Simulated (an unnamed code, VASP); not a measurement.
Two plane-wave programs on Sn

File INCAR:

```
SYSTEM = Sn
PREC = Accurate ; ENCUT = 520
EDIFF = 1E-6 ; ISMEAR = 0
SIGMA = 0.15 ; LREAL = .FALSE.
LASPH = .TRUE. ; NELM = 100
ALGO = Fast ; ISIF = 2
LWAVE = .FALSE. ; LCHARG = .FALSE.
GGA = PS ; NBANDS = 21
```

KPOINTS

```
Automatic mesh
0
G
  16 16 16
  0 0 0
```

POSCAR

```
Sn
1.0
    0.0000000000      3.0091169374      3.4016104510
    3.0091169374      0.0000000000      3.4016104510
    3.0091169374      3.0091169374      0.0000000000
Sn
2
Direct
    0.5000000000      0.5000000000      0.5000000000
    0.7500000000      0.7500000000      0.7500000000
```

Input for the unnamed code:

```yaml
crystal:
  lattice:
    - [0.0, 3.0091169374, 3.401610451]
    - [3.0091169374, 0.0, 3.401610451]
    - [3.0091169374, 3.0091169374, 0.0]
  atoms:
    - { symbol: Sn, position: [0.5, 0.5, 0.5] }
    - { symbol: Sn, position: [0.75, 0.75, 0.75] }
basis:
  ecutwfc: 420
kpoints:
  mp_grid: { grid: [16, 16, 16] }
hamiltonian:
  xc: pbesol
scf:
  occupations: { method: gaussian, width: 0.15 }
output:
  forces: true
  stress: true
  eigenvalues: true
  write_density: true
  write_potential: true
  elf: true
  volumetric_format: npy
```

Change from the starting cell: strain -0.080 along x and y, +0.040 along z, atoms carried along.

Alike in both runs: task single point; functional PBEsol; k mesh 16 × 16 × 16; occupations gaussian, width 0.15 eV; no spin polarisation.

```csv
,VASP,unnamed code
version,VASP 6.6.1,unnamed code
potentials or method,"VASP PAW PBE potentials, release 64 (Sn_d)","scalar-relativistic, plane waves, PAW"
plane-wave cutoff (eV),520,420
valence electrons in the cell,28,28
```

```tsv
	VASP	unnamed code	unnamed code less VASP
gap on the k mesh at the Fermi level (eV)	none	none	-
pressure (GPa)	6.8	6.9	+0.09
traceless stress, the component that is largest in VASP (GPa)	-3.06	-3.06	+0.001
```

VASP's potentials were made for PBE, not for PBEsol. A gap of «none» marks a metal or a gap that the smearing closes. With one functional, cell and mesh, what is left measures potentials, basis and numerics.

Time and hardware:

|  | unnamed code | VASP |
| --- | --- | --- |
| wall time | 6.6 s | not given |
| run on | 2 threads | 1 core |
| processor | Intel Xeon 6975P-C (Granite Rapids) | Intel Xeon 6975P-C (Granite Rapids) |
| launch command | `dft run input.yaml --threads 2 --pin off --max-ram 5120MiB --backend cpu --events-out ev --progress --plain --runs-dir out` | `mpirun -np 1 vasp_std > vasp.out` |

Each run was timed once on a host shared with other jobs, which can slow it. A run may also have computed things that aren't shown. The unnamed code was a development build.
